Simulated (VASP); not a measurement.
A run of VASP 6.6.1 is set up as follows.

INCAR

```
SYSTEM = Pr2F3
ALGO     = Normal         ! electronic algorithm
EDIFF    = 1E-7           ! SCF threshold, eV
EDIFFG   = -0.01          ! ionic threshold
ENCUT    = 600            ! plane-wave cutoff, eV
GGA      = PE             ! functional
GGA_COMPAT= .False.      
IBRION   = 2              ! ionic algorithm
ISIF     = 3              ! what is computed and relaxed
ISMEAR   = 0              ! smearing method
LASPH    = .True.         ! aspherical terms in the spheres
LCHARG   = .False.        ! write CHGCAR
LMAXMIX  = 6              ! l up to which the mixer works
LREAL    = .False.        ! projectors in reciprocal space
LWAVE    = .False.        ! write WAVECAR
NELM     = 200            ! most SCF steps
NELMIN   = 4            
NSW      = 100            ! ionic steps
PREC     = Accurate       ! precision mode
SIGMA    = 0.1            ! smearing width, eV
```

File KPOINTS:

```
k-points
0
Gamma
  12 12 6
  0 0 0
```

File POSCAR:

```
Pr2F3
1.0
    3.3698532634      0.0000000000      0.0000000000
    0.0000000000      3.3698532634      0.0000000000
    0.0000000000      0.0000000000      7.9068117701
Pr F
2 3
Direct
    0.5000000000      0.5000000000      0.2178546287
    0.5000000000      0.5000000000      0.7821453713
    0.0000000000      0.0000000000      0.3254863328
    0.0000000000      0.0000000000      0.6745136672
    0.0000000000      0.0000000000      0.0000000000
```

Potentials or basis: VASP PAW PBE potentials, release 64 (Pr_3, F), 4f in core.

Command:

```bash
$ cat potpaw_PBE.64/Pr_3/POTCAR potpaw_PBE.64/F/POTCAR > POTCAR
$ mpirun -np 1 vasp_std > vasp.out
```

Problem. Predict the relaxed volume.

Solution. 17.84 Å³/atom.

Problem. Predict the band gap on the k mesh.

Solution. Zero (an odd number of electrons rules out a gap without spin polarisation).

Problem. Estimate the relaxed cell.

Solution. a = 3.390 Å, b = 3.390 Å, c = 7.760 Å, α = 90.00°, β = 90.00°, γ = 90.00°.

Forces on the atoms (eV/Å):
```
Pr   0.000  0.000 -0.004
Pr   0.000  0.000  0.004
F    0.000  0.000  0.008
F    0.000  0.000 -0.008
F    0.000  0.000  0.000
```

Caveat: spin-orbit coupling is left out, which moves the levels of the heavy elements; the 4f electrons are frozen in the core, so they carry no moment and show no levels; an odd number of electrons without spin polarisation forces a metal; a magnetic or distorted state may lie lower; the run has no spin polarisation. With open d or f shells a metallic result of PBE can be an artefact of self-interaction; +U or a hybrid may open a gap.

Timing: the PBE cell relaxation behind this (5 atoms in its input) took 28 min of wall time on one MPI rank of Intel Xeon Platinum 8375C (Ice Lake). The host was shared with other jobs, which can slow a run.
